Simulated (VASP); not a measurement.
# CmSi (Cmcm) in VASP: single point with PBE+U

Aim: the single point of CmSi with PBE+U.

Program: VASP 6.6.1. These are calculated values, not measurements. Logs are shortened: lines on timing, memory, paths and dates and some standing lists are left out, and cuts for length are marked.

**1. The cell of the first run**

Symmetry: Cmcm, No. 63, orthorhombic system. Conventional cell: a = 4.421 Å, b = 11.177 Å, c = 4.080 Å, α = 90.00°, β = 90.00°, γ = 90.00°. Cm (site symmetry m2m) has 7 Si at 3.12 to 3.25 Å and 8 Cm at 3.76 to 4.08 Å within 4.1 Å. Si (site symmetry m2m) has 2 Si at 2.55 Å and 7 Cm at 3.12 to 3.25 Å within 3.4 Å.

**2. Single point, PBE+U, collinear spin**

INCAR reads:

```
PREC = Accurate ; ENCUT = 520
EDIFF = 1E-7 ; ISMEAR = 0
SIGMA = 0.05 ; LREAL = F
LASPH = T ; NELM = 150
ALGO = Normal ; ISIF = 2
LWAVE = F ; LCHARG = F
ISPIN = 2 ; MAGMOM = 7.81 7.81 0 0
LORBIT = 11 ; LMAXMIX = 6
LDAU = T ; LDAUTYPE = 2
LDAUL = 3 -1 ; LDAUU = 4 0
LDAUJ = 0 0 ; LDAUPRINT = 1
GGA = PE ; NBANDS = 34
```

KPOINTS reads:

```
Automatic mesh
0
Gamma
  6 6 4
```

POSCAR reads:

```
CmSi
1.0
    2.2106380772     -5.5882792356      0.0000000000
    2.2106380772      5.5882792356      0.0000000000
    0.0000000000      0.0000000000      4.0796813815
Cm Si
2 2
Direct
    0.8585111495      0.1414888505      0.2500000000
    0.1414888505      0.8585111495      0.7500000000
    0.5681530674      0.4318469326      0.2500000000
    0.4318469326      0.5681530674      0.7500000000
```

Potentials or basis: VASP PAW PBE potentials, release 64 (Cm, Si).

Run with:

```bash
$ cat potpaw_PBE.64/Cm/POTCAR potpaw_PBE.64/Si/POTCAR > POTCAR
$ mpirun -np 1 vasp_std > vasp.out
```

OUTCAR:

```text
PREC = Accurate
   ENCUT = 520
   EDIFF = 1E-7
   ISMEAR = 0
   LREAL = F
   LASPH = T
   NELM = 150
   ISIF = 2
   ISPIN = 2
   LORBIT = 11
   GGA = PE

 ion  position               nearest neighbor table
   1  0.859  0.141  0.250-   4 3.12   4 3.12   4 3.12   4 3.12   3 3.22   3 3.22   3 3.25
   2  0.141  0.859  0.750-   3 3.12   3 3.12   3 3.12   3 3.12   4 3.22   4 3.22   4 3.25
   3  0.568  0.432  0.250-   4 2.55   4 2.55   2 3.12   2 3.12   2 3.12   2 3.12   1 3.22   1 3.22
                             1 3.25
   4  0.432  0.568  0.750-   3 2.55   3 2.55   1 3.12   1 3.12   1 3.12   1 3.12   2 3.22   2 3.22
                             2 3.25

  LATTYP: Found a base centered orthorhombic cell.
 ALAT       =     4.4212761544
 B/A-ratio  =     2.5279032752
 C/A-ratio  =     0.9227384219

  Lattice vectors:

 A1 = (   2.2106380772,  -5.5882792356,   0.0000000000)
 A2 = (   2.2106380772,   5.5882792356,   0.0000000000)
 A3 = (   0.0000000000,   0.0000000000,   4.0796813815)

Analysis of symmetry for initial positions (statically):
=====================================================================
 Subroutine PRICEL returns:
 Original cell was already a primitive cell.

 Routine SETGRP: Setting up the symmetry group for a
 base centered orthorhombic supercell.

 Subroutine GETGRP returns: Found  8 space group operations
 (whereof  4 operations were pure point group operations)
 out of a pool of  8 trial point group operations.

The static configuration has the point symmetry C_2h.
 The point group associated with its full space group is D_2h.

Analysis of symmetry for dynamics (positions and initial velocities):
=====================================================================
 Subroutine PRICEL returns:
 Original cell was already a primitive cell.

 Routine SETGRP: Setting up the symmetry group for a
 base centered orthorhombic supercell.

 Subroutine GETGRP returns: Found  8 space group operations
[... 242 lines left out ...]
  o =  0.9876  v =  0.0000 -1.0000  0.0000  0.0000  0.0000  0.0000  0.0000  0.0000  0.0000  0.0000  0.0000  0.0000  0.0000  0.0000      0.0000  0.0000  0.0000  0.0000  0.0000  0.0000  0.0000  0.0000  0.0000  0.0000  0.0000  0.0000  0.0000  0.0000
  o =  0.9879  v = -0.9951 -0.0000 -0.0984 -0.0000  0.0000  0.0000  0.0000  0.0000  0.0000  0.0000  0.0000  0.0000  0.0000  0.0000      0.0000  0.0000  0.0000  0.0000  0.0000  0.0000  0.0000  0.0000  0.0000  0.0000  0.0000  0.0000  0.0000  0.0000
  o =  0.9880  v =  0.0000 -0.0000 -0.0000  0.0000 -0.7489  0.0000 -0.6627  0.0000  0.0000  0.0000  0.0000  0.0000  0.0000  0.0000      0.0000  0.0000  0.0000  0.0000  0.0000  0.0000  0.0000  0.0000  0.0000  0.0000  0.0000  0.0000  0.0000  0.0000
  o =  0.9889  v =  0.0000  0.0000  0.0000  0.0000 -0.6627 -0.0000  0.7489  0.0000  0.0000  0.0000  0.0000  0.0000  0.0000  0.0000      0.0000  0.0000  0.0000  0.0000  0.0000  0.0000  0.0000  0.0000  0.0000  0.0000  0.0000  0.0000  0.0000  0.0000
  o =  0.9898  v =  0.0984 -0.0000 -0.9951 -0.0000  0.0000  0.0000  0.0000  0.0000  0.0000  0.0000  0.0000  0.0000  0.0000  0.0000      0.0000  0.0000  0.0000  0.0000  0.0000  0.0000  0.0000  0.0000  0.0000  0.0000  0.0000  0.0000  0.0000  0.0000

 number of electron      44.0000001 magnetization      15.2370831

 Free energy of the ion-electron system (eV)
  ---------------------------------------------------
  ext. energy  EPLUGINS =         0.00000000
  ---------------------------------------------------
  free energy    TOTEN  =       -47.83247956 eV

  energy without entropy =      -47.82825093  energy(sigma->0) =      -47.83036525

 E-fermi :   8.3875     XC(G=0): -10.4425

 val. band max:        8.3737824235   @ k =   0.3333   0.0000   0.0000
 cond. band min:       8.3923618413   @ k =  -0.3333   0.1667   0.5000
 fundamental gap:      0.0185794178
 Fermi energy:         8.3874893311

 spin component 1

 k-point     1 :       0.0000    0.0000    0.0000
  band No.  band energies     occupation
      1     -43.9929      1.00000
      2     -43.9738      1.00000
      3     -13.9881      1.00000
      4     -13.7843      1.00000
      5     -13.7377      1.00000
      6     -13.6887      1.00000
[... 1769 lines left out ...]
     33      12.1315      0.00000
     34      12.3138      0.00000

 [... further k-points ...]

------------------------ aborting loop because EDIFF is reached ----------------------------------------

  FORCE on cell =-STRESS in cart. coord.  units (eV):
  Direction    XX          YY          ZZ          XY          YZ          ZX
  --------------------------------------------------------------------------------------
  -------------------------------------------------------------------------------------
  Total       -3.7697664     -3.6345494     -3.7391357      0.0000000      0.0000000      0.0000000
  in kB      -59.9201696    -57.7709056    -59.4332970      0.0000000      0.0000000      0.0000000
  external PRESSURE =     -59.0414574 kB  Pullay stress =       0.0000000 kB

 VOLUME and BASIS-vectors are now :
 -----------------------------------------------------------------------------
  energy-cutoff  :      520.00
  volume of cell :      100.80
      direct lattice vectors                 reciprocal lattice vectors
     2.210638077 -5.588279236  0.000000000     0.226179041 -0.089472981  0.000000000
     2.210638077  5.588279236  0.000000000     0.226179041  0.089472981  0.000000000
     0.000000000  0.000000000  4.079681382     0.000000000  0.000000000  0.245117181

 POSITION                                       TOTAL-FORCE (eV/Angst)
 -----------------------------------------------------------------------------------
      2.21064     -4.00692      1.01992         0.000000      0.013042      0.000000
      2.21064      4.00692      3.05976         0.000000     -0.013042     -0.000000
      2.21064     -0.76172      1.01992         0.000000      0.007283     -0.000000
      2.21064      0.76172      3.05976         0.000000     -0.007283     -0.000000
 -----------------------------------------------------------------------------------
    total drift:                               -0.000000     -0.000000     -0.000000

  FREE ENERGIE OF THE ION-ELECTRON SYSTEM (eV)
  ---------------------------------------------------
  free  energy   TOTEN  =       -47.8324795626 eV

  energy  without entropy=      -47.8282509311  energy(sigma->0) =      -47.83036525

 total charge

# of ion       s       p       d       f       tot
--------------------------------------------------
    1        2.164   6.222   0.766   6.943  16.094
    2        2.164   6.222   0.766   6.943  16.094
    3        0.766   0.845   0.000   0.000   1.611
    4        0.766   0.845   0.000   0.000   1.611
--------------------------------------------------
tot          5.859  14.134   1.531  13.886  35.410

 magnetization (x)

# of ion       s       p       d       f       tot
--------------------------------------------------
    1        0.032  -0.078   0.296   6.861   7.110
    2        0.032  -0.078   0.296   6.861   7.110
    3       -0.017  -0.040   0.000   0.000  -0.057
    4       -0.017  -0.040   0.000   0.000  -0.057
--------------------------------------------------
tot          0.028  -0.236   0.592  13.722  14.106
```

OSZICAR:

```text
N       E                     dE             d eps       ncg     rms          rms(c)
DAV:   1     0.384631935885E+03    0.38463E+03   -0.19460E+04  5320   0.160E+03
DAV:   2     0.399752546044E+02   -0.34466E+03   -0.31436E+03  6178   0.333E+02
DAV:   3    -0.388596885354E+02   -0.78835E+02   -0.76265E+02  5922   0.144E+02
DAV:   4    -0.457375628861E+02   -0.68779E+01   -0.68229E+01  8828   0.377E+01
[... 15 lines left out ...]
DAV:  20    -0.478324854421E+02   -0.17046E-04   -0.12333E-04  7766   0.929E-02    0.119E-01
DAV:  21    -0.478324795249E+02    0.59173E-05   -0.77766E-05  7748   0.641E-02    0.183E-02
DAV:  22    -0.478324799250E+02   -0.40011E-06   -0.97049E-06  8390   0.170E-02    0.183E-02
DAV:  23    -0.478324794993E+02    0.42573E-06   -0.19757E-06  7528   0.118E-02    0.912E-03
DAV:  24    -0.478324795626E+02   -0.63304E-07   -0.43101E-07  6098   0.466E-03
   1 F= -.47832480E+02 E0= -.47830365E+02  d E =-.422863E-02  mag=    15.2368
```

stdout:

```text
POSCAR found type information on POSCAR CmSi
 POSCAR found :  2 types and       4 ions
 scaLAPACK will be used
 LDA part: xc-table for (Slater+PW92), standard interpolation
 POSCAR, INCAR and KPOINTS ok, starting setup
 FFT: planning ... GRIDC
 FFT: planning ... GRID_SOFT
 FFT: planning ... GRID
 WAVECAR not read
 entering main loop
```

Wall time 4.4 min (1 thread of Intel Xeon 6975P-C (Granite Rapids), shared host); peak memory 0.45 GiB.

What came out:

```yaml
Free_energy: -47.8325 eV
Pressure: -5.9 GPa
Largest_force: 0.013 eV/Å
Net_moment: 15.24 μB per cell
Site_moments: Cm +7.11; Si -0.06 μB
Valence_electrons_inside_the_program's_atomic_spheres: Cm 16.09; Si 1.61
```

Forces on the atoms (eV/Å):
```
Cm   0.000  0.013  0.000
Cm   0.000 -0.013  0.000
Si   0.000  0.007  0.000
Si   0.000 -0.007  0.000
```

Stress tensor (GPa, compression positive):
```
-5.99  0.00  0.00
 0.00 -5.78  0.00
 0.00  0.00 -5.94
```

Eigenvalues of the final occupation matrices:
```tsv
site	spin	trace	eigenvalues
site 1 f	1	6.92	0.99 0.99 0.99 0.99 0.99 0.99 0.99
site 1 f	2	0.04	0.00 0.00 0.00 0.01 0.01 0.01 0.01
site 2 f	1	6.92	0.99 0.99 0.99 0.99 0.99 0.99 0.99
site 2 f	2	0.04	0.00 0.00 0.00 0.01 0.01 0.01 0.01
```

Caveat: the k points lie up to 0.39 Å⁻¹ apart; the magnetic or orbital state may not be the lowest; spin-orbit coupling is left out, which moves the levels of the heavy elements; the U is typed as a test and isn't derived for this compound.
